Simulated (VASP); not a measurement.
# Os (P6_3/mmc) in VASP: further runs

The runs below take Os through single point, with PBE.

Everything below comes from runs of VASP 6.6.1. Logs are shortened: lines on timing, memory, paths and dates and some standing lists are left out, and cuts for length are marked.

## 1. The cell of the first run

Symmetry: P6_3/mmc, No. 194, hexagonal system. The conventional cell has a = 2.779 Å, b = 2.779 Å, c = 8.920 Å, α = 90.00°, β = 90.00°, γ = 120.00°. Within 3.6 Å of Os (site symmetry -3m) lie 12 Os at 2.75 to 2.78 Å. Os (site symmetry -6m2) has 12 Os at 2.75 to 2.78 Å within 3.6 Å.

## 2. Single point, PBE (14.91 Å³/atom)

Input file INCAR:

```
ALGO = Normal ; EDIFF = 1E-7
ENCUT = 520 ; GGA = PE
ISIF = 2 ; ISMEAR = -1
LASPH = True ; LCHARG = False
LREAL = False ; LWAVE = False
NBANDS = 24 ; NELM = 100
PREC = Accurate ; SIGMA = 0.1
```

Input file KPOINTS:

```
k-points
0
Gamma
  15 15 4
```

Input file POSCAR:

```
Os
1.0
    2.7787813080      0.0000000000      0.0000000000
   -1.3893906540      2.4064952043      0.0000000000
    0.0000000000      0.0000000000      8.9200378493
Os
4
Direct
    1.0000000000      1.0000000000      0.0000000000
    1.0000000000      0.0000000000      0.5000000000
    0.3333333333      0.6666666667      0.2500000000
    0.6666666667      0.3333333333      0.7500000000
```

Potentials or basis: VASP PAW PBE potentials, release 64 (Os).

On the command line:

```console
cat potpaw_PBE.64/Os/POTCAR > POTCAR
mpirun -np 1 vasp_std > vasp.out
```

OUTCAR:

```text
EDIFF = 1E-7
   ENCUT = 520
   GGA = PE
   ISIF = 2
   ISMEAR = -1
   LASPH = True
   LREAL = False
   NELM = 100
   PREC = Accurate

 ion  position               nearest neighbor table
   1  0.000  0.000  0.000-   3 2.75   4 2.75   4 2.75   3 2.75   4 2.75   3 2.75
   2  0.000  0.000  0.500-   3 2.75   4 2.75   4 2.75   3 2.75   4 2.75   3 2.75
   3  0.333  0.667  0.250-   1 2.75   2 2.75   1 2.75   2 2.75   1 2.75   2 2.75
   4  0.667  0.333  0.750-   1 2.75   2 2.75   1 2.75   2 2.75   1 2.75   2 2.75

  LATTYP: Found a hexagonal cell.
 ALAT       =     2.7787813080
 C/A-ratio  =     3.2100539267

  Lattice vectors:

 A1 = (   2.7787813080,   0.0000000000,   0.0000000000)
 A2 = (  -1.3893906540,   2.4064952043,   0.0000000000)
 A3 = (   0.0000000000,   0.0000000000,   8.9200378493)

Analysis of symmetry for initial positions (statically):
=====================================================================
 Subroutine PRICEL returns:
 Original cell was already a primitive cell.

 Routine SETGRP: Setting up the symmetry group for a
 hexagonal supercell.

 Subroutine GETGRP returns: Found 24 space group operations
 (whereof 12 operations were pure point group operations)
 out of a pool of 24 trial point group operations.

The static configuration has the point symmetry D_3d.
 The point group associated with its full space group is D_6h.

Analysis of symmetry for dynamics (positions and initial velocities):
=====================================================================
 Subroutine PRICEL returns:
 Original cell was already a primitive cell.

 Routine SETGRP: Setting up the symmetry group for a
 hexagonal supercell.

 Subroutine GETGRP returns: Found 24 space group operations
 (whereof 12 operations were pure point group operations)
 out of a pool of 24 trial point group operations.

The dynamic configuration has the point symmetry D_3d.
 The point group associated with its full space group is D_6h.

 Subroutine INISYM returns: Found 24 space group operations
 (whereof 12 operations are pure point group operations),
 and found     1 'primitive' translations

----------------------------------------------------------------------------------------

                                     Primitive cell

  volume of cell :      59.6494

  direct lattice vectors                    reciprocal lattice vectors
     2.778781308  0.000000000  0.000000000     0.359869989  0.207771035  0.000000000
[... 90 lines left out ...]
   EDIFF  = 0.1E-06   stopping-criterion for ELM
   LREAL  =      F    real-space projection
   EDIFFG = 0.1E-05   stopping-criterion for IOM
   NSW    =      0    number of steps for IOM
   IBRION =     -1    ionic relax: 0-MD 1-quasi-New 2-CG
   NFREE  =      0    steps in history (QN), initial steepest desc. (CG)
   ISIF   =      2    stress and relaxation
   ISYM   =      2    0-nonsym 1-usesym 2-fastsym
   POTIM  = 0.5000    time-step for ionic-motion
   TEBEG  =    0.0;   TEEND  =   0.0 temperature during run
   PSTRESS=    0.0 pullay stress
   NELECT =      32.0000    total number of electrons
   NUPDOWN=      -1.0000    fix difference up-down
   EMIN   =  10.00;   EMAX   =-10.00  energy-range for DOS
   EFERMI =   0.00;   METHOD = LEGACY
   ISMEAR =    -1;   SIGMA  =   0.10  broadening in eV -4-tet -1-fermi 0-gaus
   EFERMI_NEDOS =   21; number of points for ismear=-14 and -15
   IALGO  =     38    algorithm
   IMIX   =      4    mixing-type and parameters
     AMIX     =   0.40;   BMIX     =  1.00
     AMIX_MAG =   1.60;   BMIX_MAG =  1.00
  volume/ion in A,a.u.               =      14.91       100.63
  Fermi-wavevector in a.u.,A,eV,Ry     =   1.330218  2.513747 24.075234  1.769480
  Thomas-Fermi vector in A             =   2.459321
   LORBIT       =      0    0 simple, 1 ext, 2 COOP (PROOUT), +10 PAW based schemes
   GGA     = PE    functional components
   LHFCALC =     F    Hartree Fock is set to
   AEXX    =    0.0000 exact exchange contribution
   IVDW    =     0    specifies the selected vdW correction
   LEPSILON=     F    determine dielectric tensor
   LRPA    =     F    only Hartree local field effects (RPA)
 non-spin polarized calculation
  energy-cutoff  :      520.00
  volume of cell :       59.65
 maximum number of plane-waves:      1623
 NGX is ok and might be reduce to    24

 number of electron      31.9999998 magnetization

 Free energy of the ion-electron system (eV)
  ---------------------------------------------------
  ext. energy  EPLUGINS =         0.00000000
  ---------------------------------------------------
  free energy    TOTEN  =       -44.54442158 eV

  energy without entropy =      -44.42517754  energy(sigma->0) =      -44.48479956

 E-fermi :   8.5075     XC(G=0): -13.6894

 val. band max:        8.4982759772   @ k =   0.2667   0.2667   0.0000
 cond. band min:       8.5093981897   @ k =   0.0667   0.0667   0.2500
 fundamental gap:      0.0111222126
 Fermi energy:         8.5074830097

 k-point     1 :       0.0000    0.0000    0.0000
  band No.  band energies     occupation
      1      -1.8439      2.00000
      2       0.4146      2.00000
      3       0.4157      2.00000
      4       1.3087      2.00000
      5       5.1350      2.00000
      6       5.1626      2.00000
[... 637 lines left out ...]
     23      14.5898      0.00000
     24      14.7910      0.00000

 [... further k-points ...]

------------------------ aborting loop because EDIFF is reached ----------------------------------------

  FORCE on cell =-STRESS in cart. coord.  units (eV):
  Direction    XX          YY          ZZ          XY          YZ          ZX
  --------------------------------------------------------------------------------------
  -------------------------------------------------------------------------------------
  Total       -5.4987132     -5.4987132     -5.1923879     -0.0000000      0.0000000      0.0000000
  in kB     -147.6949297   -147.6949297   -139.4670606     -0.0000000      0.0000000      0.0000000
  external PRESSURE =    -144.9523067 kB  Pullay stress =       0.0000000 kB

 VOLUME and BASIS-vectors are now :
 -----------------------------------------------------------------------------
  energy-cutoff  :      520.00
  volume of cell :       59.65
      direct lattice vectors                 reciprocal lattice vectors
     2.778781308  0.000000000  0.000000000     0.359869989  0.207771035  0.000000000
    -1.389390654  2.406495204  0.000000000     0.000000000  0.415542071  0.000000000
     0.000000000  0.000000000  8.920037849     0.000000000  0.000000000  0.112107148

 POSITION                                       TOTAL-FORCE (eV/Angst)
 -----------------------------------------------------------------------------------
      0.00000      0.00000      0.00000        -0.000000      0.000000      0.000000
      0.00000      0.00000      4.46002        -0.000000      0.000000      0.000000
     -0.00000      1.60433      2.23001         0.000000      0.000000     -0.000000
      1.38939      0.80217      6.69003        -0.000000     -0.000000      0.000000
 -----------------------------------------------------------------------------------
    total drift:                               -0.000000      0.000000      0.000000

  FREE ENERGIE OF THE ION-ELECTRON SYSTEM (eV)
  ---------------------------------------------------
  free  energy   TOTEN  =       -44.5444215811 eV

  energy  without entropy=      -44.4251775369  energy(sigma->0) =      -44.48479956
```

OSZICAR:

```text
N       E                     dE             d eps       ncg     rms          rms(c)
DAV:   1     0.235811812204E+03    0.23581E+03   -0.14714E+04  3920   0.127E+03
DAV:   2    -0.302778138615E+02   -0.26609E+03   -0.24453E+03  4152   0.435E+02
DAV:   3    -0.470036612040E+02   -0.16726E+02   -0.15364E+02  4936   0.850E+01
DAV:   4    -0.475005393613E+02   -0.49688E+00   -0.49241E+00  4136   0.169E+01
DAV:   5    -0.475087113257E+02   -0.81720E-02   -0.81646E-02  4816   0.161E+00    0.285E+01
DAV:   6    -0.451665462495E+02    0.23422E+01   -0.28466E+00  4328   0.111E+01    0.123E+01
DAV:   7    -0.445628572523E+02    0.60369E+00   -0.17478E+00  4752   0.865E+00    0.787E-01
DAV:   8    -0.445544805963E+02    0.83767E-02   -0.39608E-02  4976   0.196E+00    0.450E-01
DAV:   9    -0.445469242892E+02    0.75563E-02   -0.51465E-03  4392   0.696E-01    0.249E-01
DAV:  10    -0.445444519787E+02    0.24723E-02   -0.33498E-03  3920   0.474E-01    0.712E-02
DAV:  11    -0.445444601498E+02   -0.81711E-05   -0.73910E-05  5472   0.830E-02    0.390E-02
DAV:  12    -0.445444323545E+02    0.27795E-04   -0.10472E-05  4080   0.286E-02    0.975E-03
DAV:  13    -0.445444219927E+02    0.10362E-04   -0.14073E-06  4272   0.108E-02    0.333E-03
DAV:  14    -0.445444217496E+02    0.24311E-06   -0.39878E-08  2304   0.196E-03    0.190E-03
DAV:  15    -0.445444215590E+02    0.19058E-06   -0.78059E-09  2120   0.102E-03    0.201E-04
DAV:  16    -0.445444215811E+02   -0.22102E-07   -0.15627E-09  2000   0.354E-04
   1 F= -.44544422E+02 E0= -.44484800E+02  d E =-.119244E+00
```

Wall time 3 min (1 thread of AMD EPYC 7R43 (Zen 3), shared host); peak memory 0.21 GiB.

What came out:

```
Free energy            : -44.5444 eV
Pressure               : -14.5 GPa
Band gap on the k mesh : zero (bands 16 and 17 overlap by 3.23 eV)
```

Levels at points of the mesh, in eV from the Fermi level:
| k point | band 14 | band 15 | band 16 | band 17 | band 18 | band 19 |
| --- | --- | --- | --- | --- | --- | --- |
| (0.00, 0.00, 0.00) | -2.26 | -2.26 | -0.78 | -0.78 | -0.11 | 0.02 |
| (0.00, 0.00, 0.50) | -2.59 | -1.88 | -1.88 | -0.31 | -0.31 | -0.31 |

Caveat: the cell stands under tension; spin-orbit coupling is left out, which moves the levels of the heavy elements.

## 3. Single point, PBE (15.49 Å³/atom)

This run uses another cell than the first one, of 15.49 Å³/atom.

Input file INCAR:

```
PREC = Accurate
ENCUT = 520
EDIFF = 1E-6
ISMEAR = -1
SIGMA = 0.1
LREAL = False
LASPH = True
NELM = 80
ALGO = Normal
ISIF = 2
LWAVE = False
LCHARG = False
GGA = PE
NBANDS = 24
```

Input file KPOINTS:

```
regular mesh
0
Gamma
  15 15 4
```

Input file POSCAR:

```
Os
1.0
    2.8139594894      0.0000000000      0.0000000000
   -1.4069797447      2.4369604030      0.0000000000
    0.0000000000      0.0000000000      9.0329617086
Os
4
Direct
    1.0000000000      1.0000000000      0.0000000000
    1.0000000000      0.0000000000      0.5000000000
    0.3333333333      0.6666666667      0.2500000000
    0.6666666667      0.3333333333      0.7500000000
```

Potentials or basis: VASP PAW PBE potentials, release 64 (Os).

On the command line:

```console
cat potpaw_PBE.64/Os/POTCAR > POTCAR
mpirun -np 1 vasp_std > vasp.out
```

Run time: 2.1 min. Hardware: 1 thread of AMD EPYC 7R43 (Zen 3), shared host; peak memory 0.2 GiB.

Results (log left out):

| Item | Value |
| --- | --- |
| Free energy | -44.2561 eV |
| Pressure | -25.6 GPa |
| Band gap on the k mesh | zero (bands 16 and 17 overlap by 3.04 eV) |

Stress tensor (GPa, compression positive):
```
-25.70   0.00   0.00
  0.00 -25.70   0.00
  0.00   0.00 -25.46
```

Levels at points of the mesh, in eV from the Fermi level:
```tsv
k point	band 13	band 14	band 15	band 16	band 17	band 18	band 19	band 20
(0.00, 0.00, 0.00)	-2.26	-2.14	-2.14	-0.74	-0.74	-0.08	0.02	0.02
(0.00, 0.00, 0.50)	-2.45	-2.45	-1.81	-1.81	-0.30	-0.30	-0.30	-0.30
```

Caveat: the cell stands under tension; spin-orbit coupling is left out, which moves the levels of the heavy elements.

## 4. Single point, PBE (16.06 Å³/atom)

This run uses another cell than the first one, of 16.06 Å³/atom.

Input file INCAR:

```
  ALGO = Normal
  EDIFF = 1E-7
  ENCUT = 520
  GGA = PE
  ISIF = 2
  ISMEAR = -1
  LASPH = True
  LCHARG = False
  LREAL = False
  LWAVE = False
  NBANDS = 24
  NELM = 100
  PREC = Accurate
  SIGMA = 0.1
```

Input file KPOINTS:

```
k-points
0
Gamma
  15 15 4
```

Input file POSCAR:

```
Os
1.0
    2.8482794509      0.0000000000      0.0000000000
   -1.4241397255      2.4666823616      0.0000000000
    0.0000000000      0.0000000000      9.1431306359
Os
4
Direct
    1.0000000000      1.0000000000      0.0000000000
    1.0000000000      0.0000000000      0.5000000000
    0.3333333333      0.6666666667      0.2500000000
    0.6666666667      0.3333333333      0.7500000000
```

On the command line:

```console
cat potpaw_PBE.64/Os/POTCAR > POTCAR
mpirun -np 1 vasp_std > vasp.out
```

Wall time 2.8 min (1 thread of AMD EPYC 7R43 (Zen 3), shared host); peak memory 0.21 GiB.

It converged, with:

| Item | Value |
| --- | --- |
| Free energy | -43.8267 eV |
| Pressure | -34.3 GPa |
| Band gap on the k mesh | zero (bands 16 and 17 overlap by 2.86 eV) |

Stress tensor (GPa, compression positive):
```
-34.22   0.00   0.00
  0.00 -34.22   0.00
  0.00   0.00 -34.45
```

Levels at points of the mesh, in eV from the Fermi level:
```csv
k point,band 13,band 14,band 15,band 16,band 17,band 18,band 19,band 20
"(0.00, 0.00, 0.00)",-2.13,-2.02,-2.02,-0.70,-0.70,-0.05,0.01,0.01
"(0.00, 0.00, 0.50)",-2.32,-2.32,-1.73,-1.73,-0.29,-0.29,-0.29,-0.29
```

Caveat: the cell stands under tension; spin-orbit coupling is left out, which moves the levels of the heavy elements.

## 5. Single point, PBE

This run uses another cell than the first one, of 14.34 Å³/atom.

Input file INCAR:

```
PREC = Accurate ; ENCUT = 520
EDIFF = 1E-6 ; ISMEAR = -1
SIGMA = 0.1 ; LREAL = F
LASPH = T ; NELM = 80
ALGO = Normal ; ISIF = 2
LWAVE = F ; LCHARG = F
GGA = PE ; NBANDS = 24
```

Input file KPOINTS:

```
Automatic mesh
0
Gamma
  17 17 5
```

Input file POSCAR:

```
Os
1.0
    2.7426891539      0.0000000000      0.0000000000
   -1.3713445769      2.3752384819      0.0000000000
    0.0000000000      0.0000000000      8.8041800882
Os
4
Direct
    1.0000000000      1.0000000000      0.0000000000
    1.0000000000      0.0000000000      0.5000000000
    0.3333333333      0.6666666667      0.2500000000
    0.6666666667      0.3333333333      0.7500000000
```

On the command line:

```console
cat potpaw_PBE.64/Os/POTCAR > POTCAR
mpirun -np 1 vasp_std > vasp.out
```

Wall time 2.4 min (1 thread of AMD EPYC 7R43 (Zen 3), shared host); peak memory 0.2 GiB.

Results (log left out):

```yaml
Free_energy: -44.6461 eV
Pressure: -0.3 GPa
Band_gap_on_the_k_mesh: zero (bands 16 and 17 overlap by 3.61 eV)
```

Stress tensor (GPa, compression positive):
```
-0.40  0.00  0.00
 0.00 -0.40  0.00
 0.00  0.00  0.01
```

Levels at points of the mesh, in eV from the Fermi level:
| k point | band 11 | band 12 | band 13 | band 14 | band 15 | band 16 | band 17 | band 18 | band 19 | band 20 |
| --- | --- | --- | --- | --- | --- | --- | --- | --- | --- | --- |
| (0.00, 0.00, 0.00) | -2.81 | -2.51 | -2.51 | -2.38 | -2.38 | -0.80 | -0.80 | -0.12 | 0.04 | 0.04 |

Caveat: spin-orbit coupling is left out, which moves the levels of the heavy elements.

## 6. Summary

| cell | k mesh | gap on the mesh (eV) | pressure (GPa) |
| --- | --- | --- | --- |
| a = 2.779, b = 2.779, c = 8.920 Å, angles 90.0, 90.0, 120.0°, 4 atoms | 15 × 15 × 4 | none | -14.5 |
| a = 2.814, b = 2.814, c = 9.033 Å, angles 90.0, 90.0, 120.0°, 4 atoms | 15 × 15 × 4 | none | -25.6 |
| a = 2.848, b = 2.848, c = 9.143 Å, angles 90.0, 90.0, 120.0°, 4 atoms | 15 × 15 × 4 | none | -34.3 |
| a = 2.743, b = 2.743, c = 8.804 Å, angles 90.0, 90.0, 120.0°, 4 atoms | 17 × 17 × 5 | none | -0.3 |

Alike in all rows: task single point; level PBE; potentials or basis VASP PAW PBE potentials, release 64 (Os); no spin polarisation; cutoff (eV) 520; smearing fermi-dirac 0.1 eV.

Caveats: spin-orbit coupling is left out, which moves the levels of the heavy elements; the cell stands under tension (at least some runs).

Total energies depend on the potentials used, so only differences within one code and one set of settings carry meaning.
